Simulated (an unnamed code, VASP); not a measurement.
# One calculation of GaP, two programs

```
Ga P
1.0
     1.90095    1.09751    5.94123
    -1.90095    1.09751    5.94123
     0.00000   -2.19503    5.94123
Ga P
2 2
Direct
  0.43598 0.43598 0.43598
  0.56402 0.56402 0.56402
  0.05804 0.05804 0.05804
  0.94196 0.94196 0.94196
```

Alike in both runs: task single point; functional LDA; k mesh 9 × 9 × 9; occupations gaussian, width 0.05 eV; no spin polarisation.

|  | VASP | unnamed code |
| --- | --- | --- |
| version | VASP 6.6.1 | unnamed code |
| potentials or method | VASP PAW LDA potentials, release 64 (Ga_d, P) | scalar-relativistic, plane waves, PAW |
| plane-wave cutoff (eV) | 520 | 420 |
| valence electrons in the cell | 36 | 36 |

The unnamed code gave:

| Property | Result |
| --- | --- |
| gap on the k mesh at the Fermi level (eV) | 0.75 |
| least direct gap on the mesh (eV) | 0.77 |
| pressure (GPa) | 6.4 |
| traceless stress, the component that is largest in VASP (GPa) | 11.41 |
| rms of the force components (eV/Å) | 0.621 |

Q: What did VASP give for the same quantities?

A: gap on the k mesh at the Fermi level (eV): 0.76; least direct gap on the mesh (eV): 0.78; pressure (GPa): 6.5; traceless stress, the component that is largest in VASP (GPa): 11.33; rms of the force components (eV/Å): 0.600.

The unnamed code warns that its potentials were made for another functional, while VASP's fit it. LDA's correlation is that of Perdew and Zunger in VASP and of Perdew and Wang (1992) in the unnamed code. Atom by atom the forces differ by 0.028 eV/Å (rms over components).

Cost of the runs:

|  | VASP | unnamed code |
| --- | --- | --- |
| wall time | not given | 7.2 s |
| run on | 1 core | 1 thread |
| processor | Intel Xeon 6975P-C (Granite Rapids) | Intel Xeon Platinum 8259CL (Skylake/Cascade Lake) |
| launch command | `mpirun -np 1 vasp_std > vasp.out` | `dft run input.yaml --threads 1 --pin off --max-ram 2048MiB --backend cpu --events-out ev --progress --plain --runs-dir out` |

Each time is that of a single run on a host shared with other jobs, which can slow it. A time includes anything else that the run computed. The unnamed code was a development build.
